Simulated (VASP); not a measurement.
## Ti5Si2Te: relaxation of cell and atoms with PBE

The system is Ti5Si2Te.

```xyz
8
Lattice="0.0000 4.2289 4.2289 4.2289 0.0000 4.2289 4.2289 4.2289 0.0000" Properties=species:S:1:pos:R:3 pbc="T T T"
Ti    7.4295    7.4295    7.4295
Ti    5.2573    5.2573    7.4295
Ti    5.2573    7.4295    5.2573
Ti    7.4295    5.2573    5.2573
Ti    4.2289    4.2289    4.2289
Si    6.3434    6.3434    6.3434
Si    0.0000    0.0000    0.0000
Te    2.1145    2.1145    2.1145
```

The cell was generated, and may not be a known phase.

```yaml
Program: VASP 6.6.1
Task: relaxation of cell and atoms
Functional: PBE
Potentials_or_basis: VASP PAW PBE potentials, release 64 (Ti_sv, Si, Te)
Cutoff: 500 eV
k_mesh: 3 × 3 × 3
Occupations: gaussian, width 0.2 eV
Spin: no spin polarisation
Dipole_correction: no
Further_INCAR_settings: ALGO = Normal; EDIFF = 1e-07; IBRION = 2; EDIFFG = -0.08; NSW = 36; ISIF = 3
```

| Item | Value |
| --- | --- |
| Relaxed volume | 33.98 Å³/atom |
| Relaxed cell | a = 7.271 Å, b = 7.271 Å, c = 7.271 Å, α = 60.00°, β = 60.00°, γ = 60.00° |
| Space group after relaxing (to 0.1 Å) | F-43m (No. 216) |
| Energy gained by relaxing | 1623.2 meV/atom |
| Ionic steps | 8 |
| Pressure after relaxing | -0.3 GPa |
| Largest force after relaxing | 0.036 eV/Å |
| Band gap on the k mesh | zero (bands 37 and 38 overlap by 0.14 eV) |

Forces in eV/Å, atoms in the order of the input:
```
Ti   0.021  0.021  0.021
Ti  -0.021 -0.021  0.021
Ti  -0.021  0.021 -0.021
Ti   0.021 -0.021 -0.021
Ti   0.000  0.000  0.000
Si   0.000  0.000  0.000
Si   0.000  0.000  0.000
Te   0.000  0.000  0.000
```

The path:
| step | energy change (eV) | largest force (eV/Å) | pressure (GPa) | volume (Å³) |
| --- | --- | --- | --- | --- |
| 1 | 0.0000 | 4.7648 | 53.90 | 151.26 |
| 2 | -10.3175 | 3.2136 | -3.09 | 337.60 |
| 3 | -11.8630 | 3.8032 | 3.90 | 249.25 |
| 4 | -11.8570 | 3.8246 | 1.80 | 264.64 |
| 5 | -11.8763 | 3.8284 | 2.33 | 260.42 |
| 6 | -12.8112 | 0.2543 | -2.23 | 291.76 |
| 7 | -12.8873 | 0.4741 | -1.57 | 284.11 |
| 8 | -12.9853 | 0.0365 | -0.35 | 271.86 |

Final structure:
```yaml
crystal:
  lattice:
    - [0.00000, 5.14169, 5.14169]
    - [5.14169, 0.00000, 5.14169]
    - [5.14169, 5.14169, 0.00000]
  atoms:
    - { symbol: Ti, position: [0.87504, 0.87504, 0.87504] }
    - { symbol: Ti, position: [0.87504, 0.87504, 0.37488] }
    - { symbol: Ti, position: [0.87504, 0.37488, 0.87504] }
    - { symbol: Ti, position: [0.37488, 0.87504, 0.87504] }
    - { symbol: Ti, position: [0.50000, 0.50000, 0.50000] }
    - { symbol: Si, position: [0.75000, 0.75000, 0.75000] }
    - { symbol: Si, position: [0.00000, 0.00000, 0.00000] }
    - { symbol: Te, position: [0.25000, 0.25000, 0.25000] }
```

Levels at points of the mesh, in eV from the Fermi level:
| k point | band 32 | band 33 | band 34 | band 35 | band 36 | band 37 | band 38 | band 39 | band 40 | band 41 |
| --- | --- | --- | --- | --- | --- | --- | --- | --- | --- | --- |
| (0.00, 0.00, 0.00) | -0.72 | -0.72 | -0.47 | -0.47 | 0.05 | 0.05 | 0.10 | 0.10 | 0.10 | 0.59 |

Wall time 12 min on 1 thread of Intel Xeon 8481C (shared host), peak memory 0.35 GiB.

Caveat: the k points lie up to 0.35 Å⁻¹ apart in the final cell; the volume moved by over 15 % at a fixed basis, so the end points are rough; spin-orbit coupling is left out, which moves the levels of the heavy elements; the relaxation stopped at a loose force limit of 0.08 eV/Å, so its end isn't a converged minimum.
